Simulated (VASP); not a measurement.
# Sn2F (P-3m1) in VASP: a series of runs, part 2 of 2

VASP 6.6.1.

### Step 5. Relaxation of cell and atoms, PBE

This run uses another cell than the first one, of 27.58 Å³/atom.

INCAR

```
SYSTEM = Sn2F
PREC     = Accurate       ! precision mode
ENCUT    = 600            ! plane-wave cutoff, eV
EDIFF    = 1E-7           ! SCF threshold, eV
ISMEAR   = 0              ! smearing method
SIGMA    = 0.1            ! smearing width, eV
LREAL    = .FALSE.        ! projectors in reciprocal space
LASPH    = .TRUE.         ! aspherical terms in the spheres
NELM     = 80             ! most SCF steps
ALGO     = Normal         ! electronic algorithm
ISIF     = 3              ! what is computed and relaxed
LWAVE    = .FALSE.        ! write WAVECAR
LCHARG   = .FALSE.        ! write CHGCAR
GGA      = PE             ! functional
IBRION   = 2              ! ionic algorithm
NSW      = 90             ! ionic steps
EDIFFG   = -0.04          ! ionic threshold
```

KPOINTS

```
Automatic mesh
0
G
  6 6 4
  0 0 0
```

POSCAR

```
Sn2F
1.0
    4.3698502100      0.0000000000      0.0000000000
   -2.1849251100      3.7844012900      0.0000000000
    0.0000000000      0.0000000000      5.0028415600
Sn F
2 1
Direct
    0.3333333300      0.6666666700      0.3104174700
    0.6666666700      0.3333333300      0.6895825300
    0.0000000000      0.0000000000      0.0000000000
```

Launch:

```
$ cat potpaw_PBE.64/Sn_d/POTCAR potpaw_PBE.64/F/POTCAR > POTCAR
$ mpirun -np 1 vasp_std > vasp.out
```

Run time: 7.6 min. Hardware: 1 thread of Intel Xeon 6975P-C (Granite Rapids), shared host; peak memory 0.26 GiB.

The run converged. Its results:

- Free energy: -11.8207 eV
- Relaxed volume: 21.67 Å³/atom
- Relaxed cell: a = 4.624 Å, b = 4.624 Å, c = 3.510 Å, α = 90.00°, β = 90.00°, γ = 120.00°
- Space group after relaxing (to 0.1 Å): P-3m1 (No. 164)
- Energy gained by relaxing: 311.8 meV/atom
- Ionic steps: 31
- Pressure after relaxing: 0.0 GPa
- Band gap on the k mesh: zero (an odd number of electrons rules out a gap without spin polarisation)

Stress tensor (GPa, compression positive):
```
-0.10  0.00  0.00
 0.00 -0.10  0.00
 0.00  0.00  0.14
```

Step by step:
| step | energy change (eV) | largest force (eV/Å) | pressure (GPa) | volume (Å³) |
| --- | --- | --- | --- | --- |
| 1 | 0.0000 | 0.5447 | -5.15 | 82.73 |
| 2 | -0.2630 | 0.7966 | -1.50 | 72.56 |
| 3 | -0.2890 | 0.8781 | 0.70 | 69.00 |
| 4 | -0.3716 | 0.8073 | 1.02 | 68.23 |
| 5 | -0.5286 | 0.2254 | 3.15 | 65.94 |
| 6 | -0.5849 | 0.0422 | -0.08 | 70.35 |
| 7 | -0.5851 | 0.0311 | -0.28 | 70.68 |
| 8 | -0.5901 | 0.0150 | -0.29 | 70.56 |
| 9 | -0.6084 | 0.0479 | -0.27 | 70.17 |
| 10 | -0.6412 | 0.1588 | -0.08 | 69.21 |
| 11 | -0.7828 | 0.3422 | 0.58 | 66.62 |
| 12 | -0.6923 | 0.3207 | 7.93 | 58.48 |
| 13 | -0.8250 | 0.4682 | 3.49 | 61.20 |
| 14 | -0.8815 | 0.3775 | 2.31 | 63.10 |
| 15 | -0.8895 | 0.2984 | 1.05 | 64.98 |
| 16 | -0.9028 | 0.3252 | 1.42 | 64.24 |
| 17 | -0.8997 | 0.3507 | 1.86 | 63.68 |
| 18 | -0.9035 | 0.3351 | 1.59 | 64.01 |
| 19 | -0.9056 | 0.3272 | 1.46 | 64.11 |
| 20 | -0.9059 | 0.3229 | 1.36 | 64.16 |
| 21 | -0.9082 | 0.3094 | 1.19 | 64.32 |
| 22 | -0.9140 | 0.2713 | 0.72 | 64.79 |
| 23 | -0.9203 | 0.2021 | -0.18 | 65.74 |
| 24 | -0.9208 | 0.1787 | -0.51 | 66.11 |
| 25 | -0.9227 | 0.1675 | -0.47 | 66.01 |
| 26 | -0.9275 | 0.1362 | -0.32 | 65.70 |
| 27 | -0.9335 | 0.0772 | 0.02 | 65.09 |
| 28 | -0.9297 | 0.0937 | 0.77 | 63.88 |
| 29 | -0.9348 | 0.0340 | 0.27 | 64.70 |
| 30 | -0.9348 | 0.0277 | 0.31 | 64.66 |
| 31 | -0.9353 | 0.0013 | -0.02 | 65.00 |

Final structure:
```
CELL_PARAMETERS angstrom
4.62384 0.00000 0.00000
-2.31192 4.00436 0.00000
0.00000 0.00000 3.51033
ATOMIC_POSITIONS crystal
Sn 0.33333 0.66667 0.23563
Sn 0.66667 0.33333 0.76437
F 0.00000 0.00000 0.00000
```

Levels at points of the mesh, in eV from the Fermi level:
| k point | band 15 | band 16 | band 17 | band 18 | band 19 | band 20 |
| --- | --- | --- | --- | --- | --- | --- |
| (0.00, 0.00, 0.00) | -3.68 | -2.34 | -0.85 | -0.85 | 2.12 | 4.71 |
| (0.50, 0.00, 0.00) | -3.45 | -3.09 | -0.27 | 1.07 | 3.87 | 5.27 |
| (0.00, 0.00, 0.50) | -4.19 | -3.16 | 1.33 | 1.49 | 1.84 | 1.84 |
| (0.50, 0.00, 0.50) | -4.43 | -2.78 | -2.72 | -1.54 | 1.53 | 2.57 |

Caveat: the volume moved by over 15 % at a fixed basis, so the end points are rough; spin-orbit coupling is left out, which moves the levels of the heavy elements.

### Step 6. Relaxation of cell and atoms, PBE

INCAR

```
SYSTEM = Sn2F
ALGO = Normal
EDIFF = 1E-6
EDIFFG = -0.04
ENCUT = 600
GGA = PE
IBRION = 2
ISIF = 3
ISMEAR = 0
LASPH = .True.
LCHARG = .False.
LREAL = .False.
LWAVE = .False.
NELM = 100
NSW = 90
PREC = Accurate
SIGMA = 0.1
```

KPOINTS

```
k-points
0
Gamma
  6 6 6
  0 0 0
```

POSCAR

```
Sn2F
1.0
    4.6102146056      0.0000000000      0.0000000000
   -2.3051073028      3.9925629653      0.0000000000
    0.0000000000      0.0000000000      3.5303328606
Sn F
2 1
Direct
    0.3333333333      0.6666666667      0.2357148561
    0.6666666667      0.3333333333      0.7642851439
    0.0000000000      0.0000000000      0.0000000000
```

Potentials or basis: VASP PAW PBE potentials, release 64 (Sn_d, F).

Launch:

```
$ cat potpaw_PBE.64/Sn_d/POTCAR potpaw_PBE.64/F/POTCAR > POTCAR
$ mpirun -np 1 vasp_std > vasp.out
```

OUTCAR:

```text
SYSTEM = Sn2F
   EDIFF = 1E-6
   EDIFFG = -0.04
   ENCUT = 600
   GGA = PE
   IBRION = 2
   ISIF = 3
   ISMEAR = 0
   LASPH = .True.
   LREAL = .False.
   NELM = 100
   NSW = 90
   PREC = Accurate

 ion  position               nearest neighbor table
   1  0.333  0.667  0.236-   3 2.79   3 2.79   3 2.79   2 3.14   2 3.14   2 3.14   2 3.25   2 3.25
                             2 3.25
   2  0.667  0.333  0.764-   3 2.79   3 2.79   3 2.79   1 3.14   1 3.14   1 3.14   1 3.25   1 3.25
                             1 3.25
   3  0.000  0.000  0.000-   1 2.79   2 2.79   1 2.79   2 2.79   2 2.79   1 2.79

  LATTYP: Found a hexagonal cell.
 ALAT       =     4.6102146056
 C/A-ratio  =     0.7657632372

  Lattice vectors:

 A1 = (   4.6102146056,   0.0000000000,   0.0000000000)
 A2 = (  -2.3051073028,   3.9925629653,   0.0000000000)
[... 482 lines left out ...]
  free energy    TOTEN  =       -11.87282960 eV

  energy without entropy =      -11.85998699  energy(sigma->0) =      -11.86640829

 E-fermi :   6.7462     XC(G=0): -10.2212

 val. band max:        6.7254918958   @ k =   0.0000   0.1667   0.3333
 cond. band min:       6.7824292403   @ k =   0.1667   0.1667   0.3333
 fundamental gap:      0.0569373445
 Fermi energy:         6.7461666068

 k-point     1 :       0.0000    0.0000    0.0000
  band No.  band energies     occupation
      1     -15.4661      2.00000
      2     -14.9530      2.00000
      3     -14.8703      2.00000
      4     -14.8703      2.00000
      5     -14.8258      2.00000
      6     -14.8258      2.00000
[... 565 lines left out ...]
     20       9.6139      0.00000
     21      10.7394      0.00000

 [... further k-points ...]

------------------------ aborting loop because EDIFF is reached ----------------------------------------

  FORCE on cell =-STRESS in cart. coord.  units (eV):
  Direction    XX          YY          ZZ          XY          YZ          ZX
  --------------------------------------------------------------------------------------
  -------------------------------------------------------------------------------------
  Total        0.0412747      0.0412747      0.0588448      0.0000000      0.0000000      0.0000000
  in kB        1.0354792      1.0354792      1.4762683      0.0000000      0.0000000      0.0000000
  external PRESSURE =       1.1824089 kB  Pullay stress =       0.0000000 kB
[... 18 lines left out ...]
  FREE ENERGIE OF THE ION-ELECTRON SYSTEM (eV)
  ---------------------------------------------------
  free  energy   TOTEN  =       -11.8728295981 eV

  energy  without entropy=      -11.8599869917  energy(sigma->0) =      -11.86640829

 reached required accuracy - stopping structural energy minimisation
```

Wall time 2 min (1 thread of Intel Xeon 6975P-C (Granite Rapids), shared host); peak memory 0.24 GiB.

Results:

* Free energy: -11.8728 eV
* Relaxed volume: 21.29 Å³/atom
* Relaxed cell: a = 4.748 Å, b = 4.748 Å, c = 3.271 Å, α = 90.00°, β = 90.00°, γ = 120.00°
* Space group after relaxing (to 0.1 Å): P-3m1 (No. 164)
* Energy gained by relaxing: 24.9 meV/atom
* Ionic steps: 9
* Pressure after relaxing: 0.1 GPa
* Largest force after relaxing: 0.032 eV/Å
* Band gap on the k mesh: zero (an odd number of electrons rules out a gap without spin polarisation)

Forces on the atoms (eV/Å):
```
Sn   0.000  0.000 -0.032
Sn   0.000  0.000  0.032
F    0.000  0.000  0.000
```

The path:
```tsv
step	energy change (eV)	largest force (eV/Å)	pressure (GPa)	volume (Å³)
1	0.0000	0.0656	-0.14	64.98
2	-0.0349	0.0146	-0.23	64.78
3	-0.0711	0.0838	-0.13	64.03
4	-0.0731	0.0630	-0.27	64.25
5	-0.0734	0.0695	-0.21	64.19
6	-0.0734	0.0713	-0.22	64.17
7	-0.0741	0.0507	0.16	63.78
8	-0.0741	0.0496	0.19	63.75
9	-0.0747	0.0321	0.12	63.86
```

Final structure:
```
Sn F
1.0
     4.74785    0.00000    0.00000
    -2.37393    4.11176    0.00000
     0.00000    0.00000    3.27136
Sn F
2 1
Direct
  0.33333 0.66667 0.23519
  0.66667 0.33333 0.76481
  0.00000 0.00000 0.00000
```

Caveat: spin-orbit coupling is left out, which moves the levels of the heavy elements.

### Step 7. Summary

| task | cell | k mesh | cutoff (eV) | gap on the mesh (eV) | pressure (GPa) | relaxed volume (Å³/atom) | largest force (eV/Å) |
| --- | --- | --- | --- | --- | --- | --- | --- |
| single point | a = 4.610, b = 4.610, c = 3.530 Å, angles 90.0, 90.0, 120.0°, 3 atoms, atomic positions A | 6 × 6 × 4 | 520 | none | 0.0 | - | - |
| single point | a = 4.370, b = 4.370, c = 5.003 Å, angles 90.0, 90.0, 120.0°, 3 atoms, atomic positions B | 6 × 6 × 4 | 520 | none | -5.2 | - | 0.54 |
| single point | a = 4.753, b = 4.753, c = 3.284 Å, angles 90.0, 90.0, 120.0°, 3 atoms, atomic positions C | 6 × 6 × 6 | 520 | none | -0.2 | - | 0.01 |
| relaxation of cell and atoms | relaxed from a = 4.370, b = 4.370, c = 5.003 Å, angles 90.0, 90.0, 120.0°, 3 atoms, atomic positions B | 6 × 6 × 4 | 600 | none | 0.0 | 21.67 | - |
| relaxation of cell and atoms | relaxed from a = 4.610, b = 4.610, c = 3.530 Å, angles 90.0, 90.0, 120.0°, 3 atoms, atomic positions A | 6 × 6 × 6 | 600 | none | 0.1 | 21.29 | 0.03 |

Alike in all rows: level PBE; potentials or basis VASP PAW PBE potentials, release 64 (Sn_d, F); no spin polarisation; smearing gaussian 0.1 eV.

Caveats: some runs use coarse meshes; spin-orbit coupling is left out, which moves the levels of the heavy elements; the cell stands under tension (at least some runs); the volume moved by over 15 % at a fixed basis, so the end points are rough (at least some runs).

Absolute energies hang on the potentials; compare differences alone.

The gap in the log of VASP goes by the Fermi energy; the results here count the filled bands.